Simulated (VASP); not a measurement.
# In5Sb (F-43m) in VASP: single point with PBE

Aim: the single point of In5Sb with PBE.

Everything below comes from runs of VASP 6.6.1. Logs are shortened: lines on timing, memory, paths and dates and some standing lists are left out, and cuts for length are marked.

## 1. The cell of the first run

Symmetry: F-43m, No. 216, cubic system. The conventional cell has a = 10.670 Å, b = 10.670 Å, c = 10.670 Å, α = 90.00°, β = 90.00°, γ = 90.00°. In (site symmetry 3m) has 1 Sb at 2.80 Å and 3 In at 2.98 Å within 3.7 Å. Sb (site symmetry -43m) has 4 In at 2.80 Å within 3.7 Å.

The cell was generated, and may not be a known phase.

## 2. Single point, PBE

The input, INCAR:

```
SYSTEM = In5Sb
  ALGO = Normal
  EDIFF = 1E-6
  ENCUT = 500
  GGA = PE
  GGA_COMPAT = .FALSE.
  ISIF = 2
  ISMEAR = 0
  LASPH = .TRUE.
  LCHARG = .FALSE.
  LREAL = .FALSE.
  LWAVE = .FALSE.
  NBANDS = 44
  NELM = 120
  PREC = Accurate
  SIGMA = 0.2
```

The input, KPOINTS:

```
k-points
0
G
  3 3 3
  0 0 0
```

The input, POSCAR:

```
In5Sb
1.0
    0.0000000000      5.3347658819      5.3347658819
    5.3347658819      0.0000000000      5.3347658819
    5.3347658819      5.3347658819      0.0000000000
In Sb
5 1
Direct
    0.3486579166      0.3486579166      0.3486579166
    0.3486579166      0.3486579166      0.9540262501
    0.3486579166      0.9540262501      0.3486579166
    0.9540262501      0.3486579166      0.3486579166
    0.7500000000      0.7500000000      0.7500000000
    0.5000000000      0.5000000000      0.5000000000
```

Potentials or basis: VASP PAW PBE potentials, release 64 (In_d, Sb).

The run is started by

```console
$ cat potpaw_PBE.64/In_d/POTCAR potpaw_PBE.64/Sb/POTCAR > POTCAR
$ mpirun -np 1 vasp_std > vasp.out
```

OUTCAR:

```text
SYSTEM = In5Sb
   EDIFF = 1E-6
   ENCUT = 500
   GGA = PE
   ISIF = 2
   ISMEAR = 0
   LASPH = .TRUE.
   LREAL = .FALSE.
   NELM = 120
   PREC = Accurate

 ion  position               nearest neighbor table
   1  0.349  0.349  0.349-   6 2.80   3 2.98   4 2.98   2 2.98
   2  0.349  0.349  0.954-   6 2.80   3 2.98   4 2.98   1 2.98
   3  0.349  0.954  0.349-   6 2.80   2 2.98   4 2.98   1 2.98
   4  0.954  0.349  0.349-   6 2.80   2 2.98   3 2.98   1 2.98
   5  0.750  0.750  0.750-
   6  0.500  0.500  0.500-   2 2.80   3 2.80   4 2.80   1 2.80

  LATTYP: Found a face centered cubic cell.
 ALAT       =    10.6695317638

  Lattice vectors:

 A1 = (   0.0000000000,   5.3347658819,   5.3347658819)
 A2 = (   5.3347658819,   0.0000000000,   5.3347658819)
 A3 = (   5.3347658819,   5.3347658819,   0.0000000000)

Analysis of symmetry for initial positions (statically):
=====================================================================
 Subroutine PRICEL returns:
 Original cell was already a primitive cell.

 Routine SETGRP: Setting up the symmetry group for a
 face centered cubic supercell.

 Subroutine GETGRP returns: Found 24 space group operations
 (whereof 24 operations were pure point group operations)
 out of a pool of 48 trial point group operations.

The static configuration has the point symmetry T_d .

Analysis of symmetry for dynamics (positions and initial velocities):
=====================================================================
 Subroutine PRICEL returns:
 Original cell was already a primitive cell.

 Routine SETGRP: Setting up the symmetry group for a
 face centered cubic supercell.

 Subroutine GETGRP returns: Found 24 space group operations
 (whereof 24 operations were pure point group operations)
 out of a pool of 48 trial point group operations.

The dynamic configuration has the point symmetry T_d .

 Subroutine INISYM returns: Found 24 space group operations
 (whereof 24 operations are pure point group operations),
 and found     1 'primitive' translations

----------------------------------------------------------------------------------------

                                     Primitive cell

  volume of cell :     303.6520

  direct lattice vectors                    reciprocal lattice vectors
     0.000000000  5.334765882  5.334765882    -0.093724825  0.093724825  0.093724825
     5.334765882  0.000000000  5.334765882     0.093724825 -0.093724825  0.093724825
     5.334765882  5.334765882  0.000000000     0.093724825  0.093724825 -0.093724825

  length of vectors
     7.544498262  7.544498262  7.544498262     0.162336159  0.162336159  0.162336159

  position of ions in fractional coordinates (direct lattice)
     0.348657917  0.348657917  0.348657917
     0.348657917  0.348657917  0.954026250
     0.348657917  0.954026250  0.348657917
     0.954026250  0.348657917  0.348657917
     0.750000000  0.750000000  0.750000000
     0.500000000  0.500000000  0.500000000

  ion indices of the primitive-cell ions
   primitive index   ion index
                 1           1
                 2           2
                 3           3
                 4           4
                 5           5
                 6           6

----------------------------------------------------------------------------------------

 KPOINTS: k-points

Automatic generation of k-mesh.
 Grid dimensions read from file:
 generate k-points for:    3    3    3

 Generating k-lattice:

  Cartesian coordinates                     Fractional coordinates (reciprocal lattice)
    -0.031241608  0.031241608  0.031241608     0.333333333  0.000000000  0.000000000
     0.031241608 -0.031241608  0.031241608     0.000000000  0.333333333  0.000000000
     0.031241608  0.031241608 -0.031241608     0.000000000  0.000000000  0.333333333

  Length of vectors
     0.054112053  0.054112053  0.054112053

  Shift w.r.t. Gamma in fractional coordinates (k-lattice)
     0.000000000  0.000000000  0.000000000

 Subroutine IBZKPT returns following result:
 ===========================================

 Found      4 irreducible k-points:

 Following reciprocal coordinates:
            Coordinates               Weight
  0.000000  0.000000  0.000000      1.000000
  0.333333  0.000000  0.000000      8.000000
  0.333333  0.333333  0.000000      6.000000
 -0.333333  0.333333  0.000000     12.000000
   k-points           NKPTS =      4   k-points in BZ     NKDIM =      4   number of bands    NBANDS=     44
   number of dos      NEDOS =    301   number of ions     NIONS =      6
   total plane-waves  NPLWV = 175616
   dimension x,y,z NGX =    56 NGY =   56 NGZ =   56
   dimension x,y,z NGXF=   112 NGYF=  112 NGZF=  112
   ions per type =               5   1
   NGX,Y,Z   is equivalent  to a cutoff of  12.34, 12.34, 12.34 a.u.
   NGXF,Y,Z  is equivalent  to a cutoff of  24.68, 24.68, 24.68 a.u.
 SYSTEM =  In5Sb
   PREC   = accura    normal or accurate (medium, high low for compatibility)
   ISTART =      0    job   : 0-new  1-cont  2-samecut
   ICHARG =      2    charge: 1-file 2-atom 10-const
   ISPIN  =      1    spin polarized calculation?
   LNONCOLLINEAR =      F non collinear calculations
   LSORBIT =      F    spin-orbit coupling
   LASPH  =      T    aspherical Exc in radial PAW
   ENCUT  =  500.0 eV  36.75 Ry    6.06 a.u.  13.76 13.76 13.76*2*pi/ulx,y,z
   NELM   =    120;   NELMIN=  2; NELMDL= -5     # of ELM steps
   EDIFF  = 0.1E-05   stopping-criterion for ELM
   LREAL  =      F    real-space projection
   EDIFFG = 0.1E-04   stopping-criterion for IOM
   NSW    =      0    number of steps for IOM
   IBRION =     -1    ionic relax: 0-MD 1-quasi-New 2-CG
   NFREE  =      0    steps in history (QN), initial steepest desc. (CG)
   ISIF   =      2    stress and relaxation
   ISYM   =      2    0-nonsym 1-usesym 2-fastsym
   POTIM  = 0.5000    time-step for ionic-motion
   TEBEG  =    0.0;   TEEND  =   0.0 temperature during run
   PSTRESS=    0.0 pullay stress
   NELECT =      70.0000    total number of electrons
   NUPDOWN=      -1.0000    fix difference up-down
   EMIN   =  10.00;   EMAX   =-10.00  energy-range for DOS
   EFERMI =   0.00;   METHOD = LEGACY
   ISMEAR =     0;   SIGMA  =   0.20  broadening in eV -4-tet -1-fermi 0-gaus
   EFERMI_NEDOS =   21; number of points for ismear=-14 and -15
   IALGO  =     38    algorithm
   IMIX   =      4    mixing-type and parameters
     AMIX     =   0.40;   BMIX     =  1.00
     AMIX_MAG =   1.60;   BMIX_MAG =  1.00
  volume/ion in A,a.u.               =      50.61       341.52
  Fermi-wavevector in a.u.,A,eV,Ry     =   1.003804  1.896914 13.709529  1.007622
  Thomas-Fermi vector in A             =   2.136379
   LORBIT       =      0    0 simple, 1 ext, 2 COOP (PROOUT), +10 PAW based schemes
   GGA     = PE    functional components
   LHFCALC =     F    Hartree Fock is set to
   AEXX    =    0.0000 exact exchange contribution
   IVDW    =     0    specifies the selected vdW correction
   LEPSILON=     F    determine dielectric tensor
   LRPA    =     F    only Hartree local field effects (RPA)
 non-spin polarized calculation
 Gauss-broadening in eV      SIGMA  =   0.20
  energy-cutoff  :      500.00
  volume of cell :      303.65
 maximum number of plane-waves:      7740
   NGX = 27   NGY = 27   NGZ = 27

 number of electron      69.9999976 magnetization

 Free energy of the ion-electron system (eV)
  ---------------------------------------------------
  ext. energy  EPLUGINS =         0.00000000
  ---------------------------------------------------
  free energy    TOTEN  =       -14.01821396 eV

  energy without entropy =      -13.91348741  energy(sigma->0) =      -13.96585069

 E-fermi :   2.4798     XC(G=0):  -6.9452

 val. band max:        2.4391276778   @ k =   0.3333   0.0000   0.0000
 cond. band min:       2.6841495604   @ k =   0.0000   0.0000   0.0000
 fundamental gap:      0.2450218826
 Fermi energy:         2.4797984219

 k-point     1 :       0.0000    0.0000    0.0000
  band No.  band energies     occupation
      1     -12.8834      2.00000
      2     -12.7188      2.00000
      3     -12.7188      2.00000
      4     -12.7188      2.00000
      5     -12.7173      2.00000
      6     -12.7173      2.00000
[... 36 lines left out ...]
     43       5.4135      0.00000
     44       7.0552      0.00000

 k-point     2 :       0.3333    0.0000    0.0000
  band No.  band energies     occupation
      1     -12.8428      2.00000
      2     -12.7188      2.00000
      3     -12.7187      2.00000
      4     -12.7187      2.00000
      5     -12.7174      2.00000
      6     -12.7174      2.00000
[... 36 lines left out ...]
     43       5.4642      0.00000
     44       6.3979      0.00000

 k-point     3 :       0.3333    0.3333    0.0000
  band No.  band energies     occupation
      1     -12.8265      2.00000
      2     -12.7188      2.00000
      3     -12.7187      2.00000
      4     -12.7187      2.00000
      5     -12.7174      2.00000
      6     -12.7173      2.00000
[... 36 lines left out ...]
     43       5.3997      0.00000
     44       5.7537      0.00000

 k-point     4 :      -0.3333    0.3333    0.0000
  band No.  band energies     occupation
      1     -12.8091      2.00000
      2     -12.7187      2.00000
      3     -12.7187      2.00000
      4     -12.7187      2.00000
      5     -12.7175      2.00000
      6     -12.7172      2.00000
[... 36 lines left out ...]
     43       4.9089      0.00000
     44       5.3334      0.00000

------------------------ aborting loop because EDIFF is reached ----------------------------------------

  FORCE on cell =-STRESS in cart. coord.  units (eV):
  Direction    XX          YY          ZZ          XY          YZ          ZX
  --------------------------------------------------------------------------------------
  -------------------------------------------------------------------------------------
  Total        0.2306338      0.2306338      0.2306338      0.0000000     -0.0000000      0.0000000
  in kB        1.2169073      1.2169073      1.2169073      0.0000000     -0.0000000      0.0000000
  external PRESSURE =       1.2169073 kB  Pullay stress =       0.0000000 kB

 VOLUME and BASIS-vectors are now :
 -----------------------------------------------------------------------------
  energy-cutoff  :      500.00
  volume of cell :      303.65
      direct lattice vectors                 reciprocal lattice vectors
     0.000000000  5.334765882  5.334765882    -0.093724825  0.093724825  0.093724825
     5.334765882  0.000000000  5.334765882     0.093724825 -0.093724825  0.093724825
     5.334765882  5.334765882  0.000000000     0.093724825  0.093724825 -0.093724825

 POSITION                                       TOTAL-FORCE (eV/Angst)
 -----------------------------------------------------------------------------------
      3.72002      3.72002      3.72002        -0.001854     -0.001854     -0.001854
      6.94952      6.94952      3.72002         0.001854      0.001854     -0.001854
      6.94952      3.72002      6.94952         0.001854     -0.001854      0.001854
      3.72002      6.94952      6.94952        -0.001854      0.001854      0.001854
      8.00215      8.00215      8.00215        -0.000000     -0.000000     -0.000000
      5.33477      5.33477      5.33477        -0.000000     -0.000000     -0.000000
 -----------------------------------------------------------------------------------
    total drift:                                0.000000      0.000000      0.000000

  FREE ENERGIE OF THE ION-ELECTRON SYSTEM (eV)
  ---------------------------------------------------
  free  energy   TOTEN  =       -14.0182139627 eV

  energy  without entropy=      -13.9134874111  energy(sigma->0) =      -13.96585069
```

Wall time 83 s (1 thread of Intel Xeon (Emerald Rapids), shared host); peak memory 0.42 GiB.

What came out:

- Free energy: -14.0182 eV
- Pressure: 0.1 GPa
- Largest force: 0.003 eV/Å
- Band gap on the k mesh: zero (bands 35 and 36 overlap by 0.25 eV)

Forces on the atoms (eV/Å):
```
In  -0.002 -0.002 -0.002
In   0.002  0.002 -0.002
In   0.002 -0.002  0.002
In  -0.002  0.002  0.002
In   0.000  0.000  0.000
Sb   0.000  0.000  0.000
```

Caveat: semilocal functionals underestimate gaps, and a narrow one can read as zero; spin-orbit coupling is left out, which moves the levels of the heavy elements.

The gap in the log of VASP goes by the Fermi energy; the results here count the filled bands.